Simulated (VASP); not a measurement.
Wanted: the native input for a VASP 6.6.1 run.

```
Task                   : single point
Functional             : PBE
Potentials or basis    : VASP PAW PBE potentials, release 64 (Pa, H)
Cutoff                 : 520 eV
k mesh                 : 10 × 10 × 10
Occupations            : gaussian, width 0.05 eV
Spin                   : collinear spin
Starting moments       : [2.0, 0.0] μB
Hubbard terms          : Pa f U = 3.0 eV
Dipole correction      : no
Further INCAR settings : ALGO = Fast; EDIFF = 1e-06; NBANDS = 18
```

The structure of PaH lies in POSCAR:

```
PaH
1.0
    0.0000000000      2.5664829988      2.5664829988
    2.5664829988      0.0000000000      2.5664829988
    2.5664829988      2.5664829988      0.0000000000
Pa H
1 1
Direct
    0.5000000000      0.5000000000      0.5000000000
    0.0000000000      0.0000000000      0.0000000000
```

These files were run (other wordings do the same):

INCAR

```
SYSTEM = PaH
ALGO     = Fast           ! electronic algorithm
EDIFF    = 1E-6           ! SCF threshold, eV
ENCUT    = 520            ! plane-wave cutoff, eV
GGA      = PE             ! functional
ISIF     = 2              ! what is computed and relaxed
ISMEAR   = 0              ! smearing method
ISPIN    = 2              ! spin polarisation
LASPH    = .True.         ! aspherical terms in the spheres
LCHARG   = .False.        ! write CHGCAR
LDAU     = .True.         ! DFT+U
LDAUJ    = 0 0          
LDAUL    = 3 -1           ! shell
LDAUPRINT= 1            
LDAUTYPE = 2            
LDAUU    = 3 0            ! U, eV
LMAXMIX  = 6              ! l up to which the mixer works
LORBIT   = 11             ! projections on sites
LREAL    = .False.        ! projectors in reciprocal space
LWAVE    = .False.        ! write WAVECAR
MAGMOM   = 2 0            ! initial moments
NBANDS   = 18             ! bands
NELM     = 150            ! most SCF steps
PREC     = Accurate       ! precision mode
SIGMA    = 0.05           ! smearing width, eV
```

KPOINTS

```
k-points
0
Gamma
  10 10 10
  0 0 0
```

Potentials or basis: VASP PAW PBE potentials, release 64 (Pa, H).

Launch:

```console
$ cat potpaw_PBE.64/Pa/POTCAR potpaw_PBE.64/H/POTCAR > POTCAR
$ mpirun -np 1 vasp_std > vasp.out
```

Results of the run:

The pressure is -8.4 GPa and the band gap on the k mesh is zero (filled and empty bands overlap). The net moment is 0.00 μB per cell and the valence electrons inside the program's atomic spheres are Pa 10.42; H 0.51.

Caveat: the cell stands under tension; spin-orbit coupling is left out, which moves the levels of the heavy elements; the U is typed as a test and isn't derived for this compound.

It took 62 s on 1 thread of Intel(R) Xeon(R) Platinum 8559C (Emerald Rapids) (shared host), peak memory 0.21 GiB.
